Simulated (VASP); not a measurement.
Crystal: As.

```
As
1.0
     1.88158    1.08633    3.56137
    -1.88158    1.08633    3.56137
     0.00000   -2.17266    3.56137
As
2
Direct
  0.77388 0.77388 0.77388
  0.22612 0.22612 0.22612
```

Base run:

```yaml
Program: VASP 6.6.1
Functional: r2SCAN
Dispersion: rVV10
Potentials_or_basis: VASP PAW PBE potentials, release 64 (As)
Cutoff: 520 eV
k_mesh: 8 × 8 × 8
Occupations: fermi-dirac, width 0.02 eV
Spin: no spin polarisation
```

Its results: band gap on the k mesh zero (bands 5 and 6 overlap by 0.51 eV); pressure 0.3 GPa; largest force 0.050 eV/Å.

Problem. The run is repeated on the same cell with these changes: dispersion from rVV10 to none. What comes out?

Solution. Band gap on the k mesh zero (bands 5 and 6 overlap by 0.49 eV); pressure 1.0 GPa; largest force 0.011 eV/Å.

Dispersion adds attraction, which lowers the pressure at fixed volume.

Caveats: the PAW data sets were made with another functional, which shifts forces and pressure a little.

Of two timed runs behind this (inputs of 2 atoms), the shorter took 1.7 min of wall time and the longer 2.5 min, on one MPI rank of Intel Xeon Platinum 8488C (Sapphire Rapids). Of these: r2SCAN single point, 1.7 min. The hosts were shared with other jobs, which can slow a run.
